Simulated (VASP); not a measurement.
GaN: single point with PBE+D3(BJ)

GaN, a slab with vacuum:

```
Ga N
1.0
     3.21300    0.00000    0.00000
    -1.60650    2.78254    0.00000
     0.00000    0.00000   28.00000
Ga N
1 1
Direct
  0.33333 0.66667 0.50000
  0.66667 0.33333 0.50000
```

```json
{
 "Program": "VASP 6.6.1",
 "Task": "single point",
 "Functional": "PBE",
 "Dispersion": "D3(BJ)",
 "Potentials or basis": "VASP PAW PBE potentials, release 64 (Ga_d, N)",
 "Cutoff": "520 eV",
 "k mesh": "12 × 12 × 1",
 "Occupations": "gaussian, width 0.02 eV",
 "Spin": "no spin polarisation"
}
```

* Band gap on the k mesh: 2.15 eV (least direct gap 2.46 eV)
* Dispersion energy per atom: -0.088 eV

Levels at points of the mesh, in eV from the valence-band top:
```csv
k point,band 7,band 8,band 9,band 10,band 11,band 12
"(0.00, 0.00, 0.00)",-2.57,-0.31,-0.31,2.15,4.77,5.12
"(0.50, 0.00, 0.00)",-6.08,-2.08,-0.34,4.75,5.22,8.25
```

It took 2.5 min on 1 thread of Intel Xeon 8481C, with other jobs on the host, peak memory 0.35 GiB.
